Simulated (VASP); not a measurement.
BaBr, 2 atoms in the cell. It takes space group F-43m (No. 216, cubic). Conventional cell: a = 7.533 Å, b = 7.533 Å, c = 7.533 Å, α = 90.00°, β = 90.00°, γ = 90.00°. Ba (site symmetry -43m) has 4 Br at 3.26 Å within 4.3 Å. Within 4.3 Å of Br (site symmetry -43m) lie 4 Ba at 3.26 Å. The cell was generated, and may not be a known phase.

```yaml
Program: VASP 6.6.1
Task: single point
Functional: PBE
Potentials_or_basis: VASP PAW PBE potentials, release 64 (Ba_sv, Br)
Cutoff: 500 eV
k_mesh: 4 × 4 × 4
Occupations: gaussian, width 0.1 eV
Spin: no spin polarisation
Dipole_correction: no
Further_INCAR_settings: ALGO = Normal; EDIFF = 1e-06; NBANDS = 16
```

Potentials or basis: VASP PAW PBE potentials, release 64 (Ba_sv, Br).

Command:

```bash
$ cat potpaw_PBE.64/Ba_sv/POTCAR potpaw_PBE.64/Br/POTCAR > POTCAR
$ mpirun -np 1 vasp_std > vasp.out
```

Hardware: 1 thread of Intel Xeon 8481C, with other jobs on the host.

Q: How long does it take, and how much memory?

A: It took 16 s on 1 thread of Intel Xeon 8481C (shared host), peak memory 0.23 GiB. Counts: scf iterations 13, k points 8.
